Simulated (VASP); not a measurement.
Write the native input for VASP 6.6.1 that does the following.

```yaml
Task: single point
Functional: PBE
Potentials_or_basis: VASP PAW PBE potentials, release 64 (Cm, Si)
Cutoff: 520 eV
k_mesh: 6 × 6 × 6
Occupations: gaussian, width 0.05 eV
Spin: collinear spin
Starting_moments: "[7.0, 0.0, 0.0] μB"
Hubbard_terms: Cm f U = 4.0 eV
Dipole_correction: no
Further_INCAR_settings: ALGO = Fast; EDIFF = 1e-07; NBANDS = 24
```

The structure of CmSi2 lies in POSCAR:

```
CmSi2
1.0
    0.0000000000      3.3323659415      3.3323659415
    3.3323659415      0.0000000000      3.3323659415
    3.3323659415      3.3323659415      0.0000000000
Cm Si
1 2
Direct
    0.0000000000      0.0000000000      0.0000000000
    0.2500000000      0.2500000000      0.2500000000
    0.7500000000      0.7500000000      0.7500000000
```

These files were run (other wordings do the same):

INCAR

```
SYSTEM = CmSi2
PREC     = Accurate       ! precision mode
ENCUT    = 520            ! plane-wave cutoff, eV
EDIFF    = 1E-7           ! SCF threshold, eV
ISMEAR   = 0              ! smearing method
SIGMA    = 0.05           ! smearing width, eV
LREAL    = .False.        ! projectors in reciprocal space
LASPH    = .True.         ! aspherical terms in the spheres
NELM     = 150            ! most SCF steps
ALGO     = Fast           ! electronic algorithm
ISIF     = 2              ! what is computed and relaxed
LWAVE    = .False.        ! write WAVECAR
LCHARG   = .True.         ! write CHGCAR
ISPIN    = 2              ! spin polarisation
MAGMOM   = 7 0 0          ! initial moments
LORBIT   = 11             ! projections on sites
LMAXMIX  = 6              ! l up to which the mixer works
LDAU     = .True.         ! DFT+U
LDAUTYPE = 2            
LDAUL    = 3 -1           ! shell
LDAUU    = 4 0            ! U, eV
LDAUJ    = 0 0          
LDAUPRINT= 1            
GGA      = PE             ! functional
LELF     = .True.         ! ELF
LVHAR    = .True.       
NBANDS   = 24             ! bands
```

KPOINTS

```
Automatic mesh
0
Gamma
  6 6 6
  0 0 0
```

Potentials or basis: VASP PAW PBE potentials, release 64 (Cm, Si).

Command:

```sh
$ cat potpaw_PBE.64/Cm/POTCAR potpaw_PBE.64/Si/POTCAR > POTCAR
$ mpirun -np 1 vasp_std > vasp.out
```

It gave:

```yaml
Pressure: 0.1 GPa
Net_moment: 7.03 μB per cell
Site_moments: Cm +6.91; Si -0.03 μB
Valence_electrons_inside_the_program's_atomic_spheres: Cm 16.35; Si 1.60
```

Caveat: the magnetic or orbital state may not be the lowest; the U is typed as a test and isn't derived for this compound.

It took 100 s on 1 thread of Intel(R) Xeon(R) Platinum 8559C (Emerald Rapids), with other jobs on the host, peak memory 0.28 GiB.
